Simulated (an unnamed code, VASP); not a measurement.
## LiTaO3 in VASP and in the unnamed code

```
CELL_PARAMETERS angstrom
2.59538 1.49844 4.64008
-2.59538 1.49844 4.64008
0.00000 -2.99688 4.64008
ATOMIC_POSITIONS crystal
Li 0.71274 0.71274 0.71274
Li 0.21274 0.21274 0.21274
Ta 0.99472 0.99472 0.99472
Ta 0.49472 0.49472 0.49472
O 0.63238 0.87628 0.26829
O 0.87628 0.26829 0.63238
O 0.26829 0.63238 0.87628
O 0.13238 0.76829 0.37628
O 0.37628 0.13238 0.76829
O 0.76829 0.37628 0.13238
```

Alike in both runs: functional PBE; k mesh 6 × 6 × 6; occupations gaussian, width 0.02 eV; no spin polarisation.

The unnamed code relaxed the structure, and its values are those at the end. VASP's run is a single point on that final structure, the one shown.

```csv
,VASP,unnamed code
version,VASP 6.6.1,unnamed code
potentials or method,"VASP PAW PBE potentials, release 64 (Li_sv, Ta_pv, O)","scalar-relativistic, plane waves, PAW"
plane-wave cutoff (eV),750,420
valence electrons in the cell,64,68
```

VASP gave:

- gap on the k mesh at the Fermi level (eV): 3.76
- least direct gap on the mesh (eV): 3.78
- pressure (GPa): 0.5
- rms of the force components (eV/Å): 0.037

Q: Which values does the unnamed code return?

A: gap on the k mesh at the Fermi level (eV): 3.80; least direct gap on the mesh (eV): 3.82; pressure (GPa): 0.0; rms of the force components (eV/Å): 0.003.

VASP's potentials hold 64 valence electrons a cell and the unnamed code's 68, so a difference there can come from the potentials and not from the codes.

Neither program's run includes spin-orbit coupling.

Time and hardware:

|  | VASP | unnamed code |
| --- | --- | --- |
| wall time | not given | 60 s |
| run on | 1 core | 1 thread |
| processor | virtual AMD Turin | Intel Xeon Platinum 8259CL (Skylake/Cascade Lake) |
| launch command | `mpirun -np 1 vasp_std > vasp.out` | `dft run input.yaml --threads 1 --pin off --max-ram 2560MiB --backend cpu --events-out ev --progress --plain --runs-dir out` |

Each time is that of a single run on a shared host, so it is rough. The unnamed code's time covers its whole relaxation, of 4 steps. The unnamed code was a development build. These times show the scale of the cost.
